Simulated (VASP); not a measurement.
# SiP2C (P1) in VASP: single point with r2SCAN

Aim: the single point of SiP2C with r2SCAN.

Everything below comes from runs of VASP 6.6.1. Logs are shortened: lines on timing, memory, paths and dates and some standing lists are left out, and cuts for length are marked.

## 1. The cell of the first run

The typed cell holds 8 atoms: a = 5.577 Å, b = 5.561 Å, c = 6.393 Å, α = 63.39°, β = 62.57°, γ = 88.61°.

## 2. Single point, r2SCAN

Input file POSCAR:

```
SiP2C
1.0
    0.0676669400      5.5766396500     -0.0499378400
    5.5603245700      0.0676669400     -0.0081126000
    2.8211527000      2.8662124000     -4.9693158500
P C Si
4 2 2
Direct
    0.4368940000      0.4203600000      0.6596660000
    0.6420260000      0.0834020000      0.2431650000
    0.8702640000      0.9077940000      0.7370440000
    0.1789810000      0.5985550000      0.2568900000
    0.5354160000      0.5266890000      0.9636460000
    0.2649370000      0.7499480000      0.4885630000
    0.9893880000      0.9918360000      0.9909800000
    0.7881770000      0.2347620000      0.5093040000
```

Input file INCAR.step1:

```
  PREC = Accurate
  ENCUT = 520
  ISMEAR = 0
  SIGMA = 0.2104
  LREAL = F
  LASPH = T
  NELM = 100
  NBANDS = 28
  GGA = PE
  ALGO = Normal
  EDIFF = 1E-4
  LWAVE = T
  LCHARG = F
```

Input file INCAR.step2:

```
  PREC = Accurate
  ENCUT = 520
  EDIFF = 1E-6
  ISMEAR = 0
  SIGMA = 0.2104
  LREAL = F
  LASPH = T
  NELM = 100
  ALGO = Normal
  ISIF = 2
  LWAVE = F
  LCHARG = T
  METAGGA = R2SCAN
  LMIXTAU = T
  LELF = T
  LVHAR = T
  NBANDS = 28
  ISTART = 1
```

Input file KPOINTS:

```
Automatic mesh
0
Gamma
  4 4 4
  0.5 0.5 0.5
```

Potentials or basis: VASP PAW PBE potentials, release 64 (P, C, Si).

Run with:

```console
$ cat potpaw_PBE.64/P/POTCAR potpaw_PBE.64/C/POTCAR potpaw_PBE.64/Si/POTCAR > POTCAR
$ cp INCAR.step1 INCAR
$ mpirun -np 1 vasp_std > vasp.out
$ cp INCAR.step2 INCAR
$ mpirun -np 1 vasp_std > vasp.out
```

OUTCAR:

```text
PREC = Accurate
   ENCUT = 520
   EDIFF = 1E-6
   ISMEAR = 0
   LREAL = F
   LASPH = T
   NELM = 100
   ISIF = 2
   METAGGA = R2SCAN
   ISTART = 1

 ion  position               nearest neighbor table
   1  0.437  0.420  0.660-   6 2.14   8 2.21   7 2.70
   2  0.642  0.083  0.243-   7 2.10   6 2.21   8 2.62
   3  0.870  0.908  0.737-   8 1.96   7 2.23   5 2.24   6 2.46
   4  0.179  0.599  0.257-   5 2.20   6 2.22   8 2.34   7 2.65
   5  0.535  0.527  0.964-   4 2.20   3 2.24
   6  0.265  0.750  0.489-   1 2.14   2 2.21   4 2.22   3 2.46
   7  0.989  0.992  0.991-   2 2.10   3 2.23   4 2.65   1 2.70
   8  0.788  0.235  0.509-   3 1.96   1 2.21   4 2.34   2 2.62

  LATTYP: Found a triclinic cell.
 ALAT       =     5.5607422124
 B/A-ratio  =     1.4334306207
 C/A-ratio  =     1.1248980654
 COS(alpha) =     0.0097007762
 COS(beta)  =     0.4360282333
 COS(gamma) =     0.7146382522

  Lattice vectors:

 A1 = (  -5.5603245700,  -0.0676669400,   0.0081126000)
 A2 = (  -5.6279915100,  -5.6443065900,   0.0580504400)
 A3 = (  -2.7534857600,   2.7104272500,   4.9193780100)

Analysis of symmetry for initial positions (statically):
=====================================================================
 Subroutine PRICEL returns:
 Original cell was already a primitive cell.

 Routine SETGRP: Setting up the symmetry group for a
 triclinic supercell.

 Subroutine GETGRP returns: Found  1 space group operations
 (whereof  1 operations were pure point group operations)
 out of a pool of  2 trial point group operations.

The static configuration has the point symmetry C_1 .

Analysis of symmetry for dynamics (positions and initial velocities):
=====================================================================
 Subroutine PRICEL returns:
 Original cell was already a primitive cell.

 Routine SETGRP: Setting up the symmetry group for a
 triclinic supercell.

 Subroutine GETGRP returns: Found  1 space group operations
 (whereof  1 operations were pure point group operations)
 out of a pool of  2 trial point group operations.

The dynamic configuration has the point symmetry C_1 .

 Subroutine INISYM returns: Found  1 space group operations
 (whereof  1 operations are pure point group operations),
 and found     1 'primitive' translations

----------------------------------------------------------------------------------------

                                     Primitive cell

  volume of cell :     153.1530

  direct lattice vectors                    reciprocal lattice vectors
     0.067666940  5.576639650 -0.049937840    -0.002043746  0.180264932  0.102813321
     5.560324570  0.067666940 -0.008112600     0.180009170 -0.001275692  0.101458021
     2.821152700  2.866212400 -4.969315850    -0.000273334 -0.001809443 -0.202433774

  length of vectors
     5.577273742  5.560742212  6.392822232     0.207533616  0.206636538  0.202442046

  position of ions in fractional coordinates (direct lattice)
     0.436894000  0.420360000  0.659666000
     0.642026000  0.083402000  0.243165000
     0.870264000  0.907794000  0.737044000
     0.178981000  0.598555000  0.256890000
     0.535416000  0.526689000  0.963646000
     0.264937000  0.749948000  0.488563000
     0.989388000  0.991836000  0.990980000
     0.788177000  0.234762000  0.509304000

  ion indices of the primitive-cell ions
   primitive index   ion index
                 1           1
                 2           2
                 3           3
                 4           4
                 5           5
                 6           6
                 7           7
                 8           8

----------------------------------------------------------------------------------------

 KPOINTS: Automatic mesh

Automatic generation of k-mesh.
 Grid dimensions read from file:
 generate k-points for:    4    4    4

 Generating k-lattice:

  Cartesian coordinates                     Fractional coordinates (reciprocal lattice)
    -0.000510937  0.045066233  0.025703330     0.250000000 -0.000000000  0.000000000
     0.045002292 -0.000318923  0.025364505     0.000000000  0.250000000  0.000000000
    -0.000068333 -0.000452361 -0.050608444     0.000000000  0.000000000  0.250000000

  Length of vectors
     0.051883404  0.051659134  0.050610511

  Shift w.r.t. Gamma in fractional coordinates (k-lattice)
     0.500000000  0.500000000  0.500000000

 Subroutine IBZKPT returns following result:
 ===========================================

 Found     32 irreducible k-points:

 Following reciprocal coordinates:
            Coordinates               Weight
  0.125000  0.125000  0.125000      2.000000
  0.375000  0.125000  0.125000      2.000000
 -0.375000  0.125000  0.125000      2.000000
 -0.125000  0.125000  0.125000      2.000000
  0.125000  0.375000  0.125000      2.000000
  0.375000  0.375000  0.125000      2.000000
[... 16 lines left out ...]
 -0.375000  0.375000  0.375000      2.000000
 -0.125000  0.375000  0.375000      2.000000
 [... further k-points ...]
   k-points           NKPTS =     32   k-points in BZ     NKDIM =     32   number of bands    NBANDS=     28
   number of dos      NEDOS =    301   number of ions     NIONS =      8
   total plane-waves  NPLWV =  84672
   dimension x,y,z NGX =    42 NGY =   42 NGZ =   48
   dimension x,y,z NGXF=    84 NGYF=   84 NGZF=   96
   ions per type =               4   2   2
   NGX,Y,Z   is equivalent  to a cutoff of  12.52, 12.56, 12.48 a.u.
   NGXF,Y,Z  is equivalent  to a cutoff of  25.04, 25.11, 24.96 a.u.
 SYSTEM =  unknown system
   PREC   = accura    normal or accurate (medium, high low for compatibility)
   ISTART =      1    job   : 0-new  1-cont  2-samecut
   ICHARG =      0    charge: 1-file 2-atom 10-const
   ISPIN  =      1    spin polarized calculation?
   LNONCOLLINEAR =      F non collinear calculations
   LSORBIT =      F    spin-orbit coupling
   LASPH  =      T    aspherical Exc in radial PAW
   ENCUT  =  520.0 eV  38.22 Ry    6.18 a.u.  10.37 10.34 11.89*2*pi/ulx,y,z
   NELM   =    100;   NELMIN=  2; NELMDL=  0     # of ELM steps
   EDIFF  = 0.1E-05   stopping-criterion for ELM
   LREAL  =      F    real-space projection
   EDIFFG = 0.1E-04   stopping-criterion for IOM
   NSW    =      0    number of steps for IOM
   IBRION =     -1    ionic relax: 0-MD 1-quasi-New 2-CG
   NFREE  =      0    steps in history (QN), initial steepest desc. (CG)
   ISIF   =      2    stress and relaxation
   ISYM   =      2    0-nonsym 1-usesym 2-fastsym
   POTIM  = 0.5000    time-step for ionic-motion
   TEBEG  =    0.0;   TEEND  =   0.0 temperature during run
   PSTRESS=    0.0 pullay stress
   NELECT =      36.0000    total number of electrons
   NUPDOWN=      -1.0000    fix difference up-down
   EMIN   =  10.00;   EMAX   =-10.00  energy-range for DOS
   EFERMI =   0.00;   METHOD = LEGACY
   ISMEAR =     0;   SIGMA  =   0.21  broadening in eV -4-tet -1-fermi 0-gaus
   EFERMI_NEDOS =   21; number of points for ismear=-14 and -15
   IALGO  =     38    algorithm
   IMIX   =      4    mixing-type and parameters
     AMIX     =   0.40;   BMIX     =  1.00
     AMIX_MAG =   1.60;   BMIX_MAG =  1.00
  volume/ion in A,a.u.               =      19.14       129.19
  Fermi-wavevector in a.u.,A,eV,Ry     =   1.010339  1.909264 13.888622  1.020785
  Thomas-Fermi vector in A             =   2.143322
   LORBIT       =      0    0 simple, 1 ext, 2 COOP (PROOUT), +10 PAW based schemes
   METAGGA = R2SCAN    functional components
   LHFCALC =     F    Hartree Fock is set to
   AEXX    =    0.0000 exact exchange contribution
   IVDW    =     0    specifies the selected vdW correction
   LEPSILON=     F    determine dielectric tensor
   LRPA    =     F    only Hartree local field effects (RPA)
 non-spin polarized calculation
 Gauss-broadening in eV      SIGMA  =   0.21
  energy-cutoff  :      520.00
  volume of cell :      153.15
 maximum number of plane-waves:      4147
 NGX is ok and might be reduce to    42
   NGX = 21   NGY = 21   NGZ = 23

 number of electron      36.0000001 magnetization

 Free energy of the ion-electron system (eV)
  ---------------------------------------------------
  ext. energy  EPLUGINS =         0.00000000
  ---------------------------------------------------
  free energy    TOTEN  =       -62.97919945 eV

  energy without entropy =      -62.91267156  energy(sigma->0) =      -62.94593551

 E-fermi :   4.9634     XC(G=0):  -9.8153

 val. band max:        4.9549629656   @ k =  -0.1250   0.3750   0.3750
 cond. band min:       5.0097350456   @ k =   0.1250   0.1250   0.1250
 fundamental gap:      0.0547720800
 Fermi energy:         4.9633720494

 k-point     1 :       0.1250    0.1250    0.1250
  band No.  band energies     occupation
      1      -9.9744      2.00000
      2      -7.5521      2.00000
      3      -7.0151      2.00000
      4      -6.3318      2.00000
      5      -5.5147      2.00000
      6      -5.0932      2.00000
[... 20 lines left out ...]
     27       9.0162      0.00000
     28       9.6225      0.00000

 k-point     2 :       0.3750    0.1250    0.1250
  band No.  band energies     occupation
      1      -9.4823      2.00000
      2      -8.2388      2.00000
      3      -7.3932      2.00000
      4      -6.8039      2.00000
      5      -5.3359      2.00000
      6      -4.0736      2.00000
[... 20 lines left out ...]
     27       8.7679      0.00000
     28       9.2226      0.00000

 k-point     3 :      -0.3750    0.1250    0.1250
  band No.  band energies     occupation
      1      -9.2807      2.00000
      2      -8.5070      2.00000
      3      -7.4002      2.00000
      4      -6.9630      2.00000
      5      -5.2247      2.00000
      6      -3.8631      2.00000
[... 20 lines left out ...]
     27       9.0502      0.00000
     28       9.3223      0.00000

 k-point     4 :      -0.1250    0.1250    0.1250
  band No.  band energies     occupation
      1      -9.8980      2.00000
      2      -7.7321      2.00000
      3      -6.9944      2.00000
      4      -6.5530      2.00000
      5      -5.3960      2.00000
      6      -4.9243      2.00000
[... 20 lines left out ...]
     27       9.2204      0.00000
     28       9.6109      0.00000

 k-point     5 :       0.1250    0.3750    0.1250
  band No.  band energies     occupation
      1      -9.4874      2.00000
      2      -8.2533      2.00000
      3      -7.4848      2.00000
      4      -6.5832      2.00000
      5      -5.2391      2.00000
      6      -4.5577      2.00000
[... 20 lines left out ...]
     27       8.8663      0.00000
     28       9.2804      0.00000

 k-point     6 :       0.3750    0.3750    0.1250
  band No.  band energies     occupation
      1      -9.0106      2.00000
      2      -8.4610      2.00000
      3      -7.7241      2.00000
      4      -7.1479      2.00000
      5      -5.1704      2.00000
      6      -4.0645      2.00000
[... 463 lines left out ...]
      5      -5.0042      2.00000
      6      -4.7173      2.00000
[... 20 lines left out ...]
     27       8.6743      0.00000
     28       8.9901      0.00000

 k-point    22 :       0.3750    0.3750    0.3750
  band No.  band energies     occupation
      1      -9.2062      2.00000
      2      -8.1011      2.00000
      3      -7.7721      2.00000
      4      -7.2330      2.00000
      5      -5.0707      2.00000
      6      -4.4231      2.00000
[... 20 lines left out ...]
     27       8.9975      0.00000
     28       9.1525      0.00000

 k-point    23 :      -0.3750    0.3750    0.3750
  band No.  band energies     occupation
      1      -8.8309      2.00000
      2      -8.5034      2.00000
      3      -7.8790      2.00000
      4      -7.3670      2.00000
      5      -4.8621      2.00000
      6      -4.1441      2.00000
[... 20 lines left out ...]
     27       9.1151      0.00000
     28       9.5655      0.00000

 k-point    24 :      -0.1250    0.3750    0.3750
  band No.  band energies     occupation
      1      -9.3143      2.00000
      2      -8.5073      2.00000
      3      -7.3450      2.00000
      4      -6.9443      2.00000
      5      -4.9669      2.00000
      6      -4.4743      2.00000
[... 20 lines left out ...]
     27       8.7882      0.00000
     28       9.1878      0.00000

 [... further k-points ...]
[... 5 lines left out ...]
  --------------------------------------------------------------------------------------
  -------------------------------------------------------------------------------------
  Total       -8.8423487    -11.4615543     -6.9489027     -8.0801936     -2.1095190      0.0886210
  in kB      -92.5023151   -119.9025665    -72.6944397    -84.5291947    -22.0682761      0.9270894
  external PRESSURE =     -95.0331071 kB  Pullay stress =       0.0000000 kB

 VOLUME and BASIS-vectors are now :
 -----------------------------------------------------------------------------
  energy-cutoff  :      520.00
  volume of cell :      153.15
      direct lattice vectors                 reciprocal lattice vectors
     0.067666940  5.576639650 -0.049937840    -0.002043746  0.180264932  0.102813321
     5.560324570  0.067666940 -0.008112600     0.180009170 -0.001275692  0.101458021
     2.821152700  2.866212400 -4.969315850    -0.000273334 -0.001809443 -0.202433774

 POSITION                                       TOTAL-FORCE (eV/Angst)
 -----------------------------------------------------------------------------------
      4.22792      4.35559     -3.30332         1.631736     -1.734484     -1.668023
      1.19319      4.28295     -1.24110         1.498652     -1.641441     -1.624953
      7.18583      7.02710     -3.71343        -4.278270      2.073479     -3.256994
      4.06500      1.77492     -1.29036         0.656145      0.279685      1.271854
      5.68338      5.78348     -4.81967         0.435511     -0.120146     -0.385756
      5.56619      2.92853     -2.44714        -1.354179      1.172453      1.015012
      8.37758      8.42493     -4.98195        -0.687340      2.301909      1.006861
      2.79551      5.87104     -2.57216         2.097746     -2.331455      3.641999
 -----------------------------------------------------------------------------------
    total drift:                                0.000066      0.000227     -0.000091

  FREE ENERGIE OF THE ION-ELECTRON SYSTEM (eV)
  ---------------------------------------------------
  free  energy   TOTEN  =       -62.9791994540 eV

  energy  without entropy=      -62.9126715567  energy(sigma->0) =      -62.94593551
```

Run time: 13 min. Hardware: 1 thread of Intel Xeon Platinum 8375C at 2.90GHz (Ice Lake), shared host; peak memory 0.35 GiB.

What came out:

```yaml
Free_energy: -62.9792 eV
Pressure: -9.5 GPa
Largest_force: 5.763 eV/Å
Band_gap_on_the_k_mesh: zero (bands 18 and 19 overlap by 0.21 eV)
```

Forces on the atoms (eV/Å):
```
P    1.632 -1.734 -1.668
P    1.499 -1.641 -1.625
P   -4.278  2.073 -3.257
P    0.656  0.280  1.272
C    0.436 -0.120 -0.386
C   -1.354  1.172  1.015
Si  -0.687  2.302  1.007
Si   2.098 -2.331  3.642
```

Stress tensor (GPa, compression positive):
```
 -9.25  -8.45   0.09
 -8.45 -11.99  -2.21
  0.09  -2.21  -7.27
```

Levels at points of the mesh, in eV from the Fermi level:
| k point | band 16 | band 17 | band 18 | band 19 | band 20 | band 21 |
| --- | --- | --- | --- | --- | --- | --- |
| (0.12, 0.12, 0.12) | -1.74 | -1.56 | -0.57 | 0.05 | 0.78 | 1.17 |

Caveat: the cell stands under tension; the PAW data sets were made with another functional, which shifts forces and pressure a little.

The gap in the log of VASP goes by the Fermi energy; the results here count the filled bands.